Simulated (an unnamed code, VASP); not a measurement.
## Two plane-wave programs on ZnSb2O

```
Zn Sb O
1.0
     4.07863    0.00000    0.00000
    -2.03932    3.53220    0.00000
     0.00000    0.00000    7.05993
Zn Sb O
1 2 1
Direct
  0.00000 0.00000 0.50000
  0.00000 0.00000 0.18686
  0.00000 0.00000 0.81314
  0.00000 0.00000 0.00000
```

Alike in both runs: task single point; functional PBE; k mesh 6 × 6 × 4; occupations gaussian, width 0.1 eV; no spin polarisation.

|  | VASP | unnamed code |
| --- | --- | --- |
| version | VASP 6.6.1 | unnamed code |
| potentials or method | VASP PAW PBE potentials, release 64 (Zn, Sb, O) | scalar-relativistic, plane waves, PAW |
| plane-wave cutoff (eV) | 520 | 420 |
| valence electrons in the cell | 28 | 48 |

```csv
,VASP,unnamed code,unnamed code less VASP
gap on the k mesh at the Fermi level (eV),none,none,-
rms of the force components (eV/Å),31.159,32.990,+1.8312
```

Atom by atom the forces differ by 1.831 eV/Å (rms over components). A gap of «none» marks a metal or a gap that the smearing closes. VASP's potentials hold 28 valence electrons a cell and the unnamed code's 48, so a difference there can come from the potentials and not from the codes.

Neither program's run includes spin-orbit coupling.

Cost of the runs:

|  | VASP | unnamed code |
| --- | --- | --- |
| wall time | not given | 4.2 s |
| run on | 1 core | 1 thread |
| processor | virtual AMD Turin | Intel Xeon at 2.7 GHz |
| launch command | `mpirun -np 1 vasp_std > vasp.out` | `dft run input.yaml --threads 1 --pin off --max-ram 2560MiB --backend cpu --events-out ev --progress --plain --runs-dir out` |

Each time is that of a single run on a shared host, so it is rough. A time includes anything else that the run computed. The unnamed code was a development build.
